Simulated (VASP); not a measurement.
Set up this calculation in VASP 6.6.1, as the native input.

```
Task                   : single point
Functional             : PBE
Potentials or basis    : VASP PAW PBE potentials, release 64 (Co, Pt, O)
Cutoff                 : 520 eV
k mesh                 : 18 × 18 × 18
Occupations            : gaussian, width 0.15 eV
Spin                   : no spin polarisation
Dipole correction      : no
Further INCAR settings : ALGO = Fast; EDIFF = 1e-06; NBANDS = 24
```

The structure of CoPtO2 lies in POSCAR:

```
CoPtO2
1.0
    1.3845731292      0.7993836689      6.1399172004
   -1.3845731292      0.7993836689      6.1399172004
    0.0000000000     -1.5987673378      6.1399172004
Co Pt O
1 1 2
Direct
    0.5000000000      0.5000000000      0.5000000000
    0.0000000000      0.0000000000      0.0000000000
    0.8876528272      0.8876528272      0.8876528272
    0.1123471728      0.1123471728      0.1123471728
```

This cell differs from its parent crystal: strain -0.030 along x and y, +0.030 along z.

One way to write it, as run:

INCAR

```
PREC = Accurate
ENCUT = 520
EDIFF = 1E-6
ISMEAR = 0
SIGMA = 0.15
LREAL = F
LASPH = T
NELM = 80
ALGO = Fast
ISIF = 2
LWAVE = F
LCHARG = T
GGA = PE
LELF = T
LVHAR = T
NBANDS = 24
```

KPOINTS

```
Automatic mesh
0
Gamma
  18 18 18
```

Potentials or basis: VASP PAW PBE potentials, release 64 (Co, Pt, O).

The run is started by

```bash
$ cat potpaw_PBE.64/Co/POTCAR potpaw_PBE.64/Pt/POTCAR potpaw_PBE.64/O/POTCAR > POTCAR
$ mpirun -np 1 vasp_std > vasp.out
```

Results of the run:

The pressure is 6.5 GPa. The largest force is 0.648 eV/Å and the band gap on the k mesh is zero (an odd number of electrons rules out a gap without spin polarisation).

Caveat: the cell differs from its parent crystal (strain -0.030 along x and y, +0.030 along z); the stress differs along the axes, from -8 to 14 GPa; spin-orbit coupling is left out, which moves the levels of the heavy elements; an odd number of electrons without spin polarisation forces a metal; a magnetic or distorted state may lie lower; the run has no spin polarisation; semilocal functionals often make such compounds metallic where correlation or magnetic order opens a gap, which also shifts bond lengths.

It took 65 min on 1 thread of AMD EPYC 9755 128-Core Processor (shared host), peak memory 0.78 GiB.
